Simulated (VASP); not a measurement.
MoS2, 3 atoms in the cell. Symmetry: R3m, No. 160, trigonal system. The conventional cell has a = 3.163 Å, b = 3.163 Å, c = 18.370 Å, α = 90.00°, β = 90.00°, γ = 120.00°. Mo (site symmetry 3m) has 6 S at 2.36 Å and 6 Mo at 3.16 Å within 3.2 Å. Within 3.2 Å of S (site symmetry 3m) lie 3 Mo at 2.36 Å and 7 S at 3.00 to 3.16 Å. S (site symmetry 3m) has 3 Mo at 2.36 Å and 7 S at 3.00 to 3.16 Å within 3.2 Å. 

* Program: VASP 6.6.1
* Task: relaxation of cell and atoms
* Functional: PBEsol
* Potentials or basis: VASP PAW PBE potentials, release 64 (Mo_sv, S)
* Cutoff: 600 eV
* k mesh: 9 × 9 × 9
* Occupations: gaussian, width 0.1 eV
* Spin: no spin polarisation
* Dipole correction: no
* Further INCAR settings: ALGO = Normal; EDIFF = 1e-06; IBRION = 2; EDIFFG = -0.05; NSW = 100; ISIF = 3

Potentials or basis: VASP PAW PBE potentials, release 64 (Mo_sv, S).

Run with:

```sh
$ cat potpaw_PBE.64/Mo_sv/POTCAR potpaw_PBE.64/S/POTCAR > POTCAR
$ mpirun -np 1 vasp_std > vasp.out
```

Hardware: 1 thread of AMD EPYC 9R45 96-Core Processor (Zen 5), on a shared host.

**Question.** How long does it take, and how much memory?

**Answer.** Run time: 14 min on 1 thread of AMD EPYC 9R45 96-Core Processor (Zen 5), with other jobs on the host, peak memory 0.43 GiB. Counts: scf iterations 47, k points 85, ion steps 5.
